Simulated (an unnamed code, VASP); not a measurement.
Mg2Ti3O3: VASP beside the unnamed code

```
Mg Ti O
1.0
     4.38250    0.00000    0.00000
     0.00000    4.38250    0.00000
     0.00000    0.00000    5.42643
Mg Ti O
2 3 3
Direct
  0.00000 0.00000 0.00000
  0.50000 0.50000 0.00000
  0.00000 0.50000 0.50000
  0.50000 0.00000 0.50000
  0.00000 0.00000 0.50000
  0.50000 0.50000 0.50000
  0.00000 0.50000 0.00000
  0.50000 0.00000 0.00000
```

Alike in both runs: functional PBE; k mesh 4 × 4 × 2; occupations gaussian, width 0.2 eV; collinear spin.

The unnamed code relaxed the structure, and its values are those at the end. VASP's run is a single point on that final structure, the one shown.

|  | VASP | unnamed code |
| --- | --- | --- |
| version | VASP 6.6.1 | unnamed code |
| potentials or method | VASP PAW PBE potentials, release 64 (Mg_sv, Ti_sv, O) | scalar-relativistic, plane waves, PAW |
| plane-wave cutoff (eV) | 840 | 420 |
| valence electrons in the cell | 74 | 74 |

VASP gave:

- gap on the k mesh at the Fermi level (eV): none
- pressure (GPa): 0.2
- net moment per atom (μB): 0.00

**Question.** Estimate the unnamed code's values.

**Answer.** gap on the k mesh at the Fermi level (eV): none; pressure (GPa): 0.1; net moment per atom (μB): 0.00.

A gap of «none» marks a metal or a gap that the smearing closes. The functional is the same, so the differences come from potentials, cutoffs and numerics. The unnamed code's warnings: seeded moment not kept.

The k mesh is coarse, so the values compare programs but aren't converged.

Run times:

|  | VASP | unnamed code |
| --- | --- | --- |
| wall time | not given | 79 s |
| run on | 1 core | 1 thread |
| processor | Intel Xeon Platinum 8259CL (Skylake/Cascade Lake) | Intel Xeon 6975P-C (Granite Rapids) |
| launch command | `mpirun -np 1 vasp_std > vasp.out` | `dft run input.yaml --threads 1 --pin off --max-ram 2560MiB --backend cpu --events-out ev --progress --plain --runs-dir out` |

Each time is that of a single run on a host shared with other jobs, which can slow it. The unnamed code's time covers its whole relaxation, of 8 steps. The unnamed code was a development build.
